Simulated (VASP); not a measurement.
Wanted: the native input for a VASP 6.6.1 run.

| Quantity | Value |
| --- | --- |
| Task | single point |
| Functional | PBEsol |
| Potentials or basis | VASP PAW PBE potentials, release 64 (Al, Cu) |
| Cutoff | 520 eV |
| k mesh | 1 × 1 × 1 |
| Occupations | gaussian, width 0.1 eV |
| Spin | no spin polarisation |
| Dipole correction | no |
| Further INCAR settings | ALGO = Normal; EDIFF = 1e-06; NBANDS = 18 |

The structure of Al3Cu lies in POSCAR:

```
Al3Cu
1.0
    2.7556511709      0.0068593713      0.0121407218
    0.0068593713      2.8282971855      0.0047033599
    0.0328311123      0.0127188925      7.5882174053
Al Cu
3 1
Direct
   -0.0228853893     -0.0222252180      0.4968470408
    0.4830251217      0.4898903899      0.2382610015
    0.4760903076      0.5384974517      0.7670720734
    0.0095014776      0.0128975920      0.0065834851
```

The input as run:

INCAR

```
SYSTEM = Al3Cu
PREC = Accurate ; ENCUT = 520
EDIFF = 1E-6 ; ISMEAR = 0
SIGMA = 0.1 ; LREAL = .False.
LASPH = .True. ; NELM = 60
ALGO = Normal ; ISIF = 2
LWAVE = .False. ; LCHARG = .False.
GGA = PS ; NBANDS = 18
```

KPOINTS

```
Automatic mesh
0
Gamma
  1 1 1
  0 0 0
```

Potentials or basis: VASP PAW PBE potentials, release 64 (Al, Cu).

Command:

```console
$ cat potpaw_PBE.64/Al/POTCAR potpaw_PBE.64/Cu/POTCAR > POTCAR
$ mpirun -np 1 vasp_gam > vasp.out
```

Results of the run:

The pressure is -15.3 GPa, the largest force is 7.106 eV/Å and the band gap on the k mesh is 2.92 eV.

Caveat: the k points lie up to 2.28 Å⁻¹ apart; the PAW data sets were made with another functional, which shifts forces and pressure a little.

Wall time 2.9 s on 1 thread of Intel(R) Xeon(R) 6975P-C (Granite Rapids), on a shared host, peak memory 0.15 GiB.
